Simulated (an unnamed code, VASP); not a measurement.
**AlRu in VASP and in the unnamed code**

```
Al Ru
1.0
     2.98262    0.00000    0.00000
     0.00000    2.98262    0.00000
     0.00000    0.00000    2.98262
Al Ru
1 1
Direct
  0.00000 0.00000 0.00000
  0.50000 0.50000 0.51257
```

Change from the starting cell: all Ru atoms moved +0.037 Å, as atom 2 along Cartesian [0 0 1].

Alike in both runs: task single point; functional r2SCAN; k mesh 20 × 20 × 20; occupations gaussian, width 0.15 eV; no spin polarisation.

```csv
,VASP,unnamed code
version,VASP 6.6.1,unnamed code
potentials or method,"VASP PAW PBE potentials, release 64 (Al, Ru_pv)","scalar-relativistic, plane waves, PAW"
plane-wave cutoff (eV),520,500
valence electrons in the cell,17,19
```

The unnamed code gave:

| Property | Result |
| --- | --- |
| gap on the k mesh at the Fermi level (eV) | none |
| pressure (GPa) | 0.1 |
| traceless stress, the component that is largest in VASP (GPa) | -0.08 |
| rms of the force components (eV/Å) | 0.177 |

**Question.** Which values does VASP return?

**Answer.** gap on the k mesh at the Fermi level (eV): none; pressure (GPa): 0.2; traceless stress, the component that is largest in VASP (GPa): -0.08; rms of the force components (eV/Å): 0.179.

VASP's potentials were made for PBE, not for r2SCAN. Atom by atom the forces differ by 0.002 eV/Å (rms over components). A gap of «none» marks a metal or a gap that the smearing closes. With one functional, cell and mesh, what is left measures potentials, basis and numerics. VASP's potentials hold 17 valence electrons a cell and the unnamed code's 19, so a difference there can come from the potentials and not from the codes.

Cost of the runs:

- unnamed code: 56 s of wall time on 1 thread of an Intel Xeon at 2.7 GHz, started by `dft run input.yaml --threads 1 --pin off --max-ram 2560MiB --backend cpu --events-out ev --progress --plain --runs-dir out`.

Each run was timed once on a host shared with other jobs, which can slow it. A run may also have computed things that aren't shown. The unnamed code was a development build.
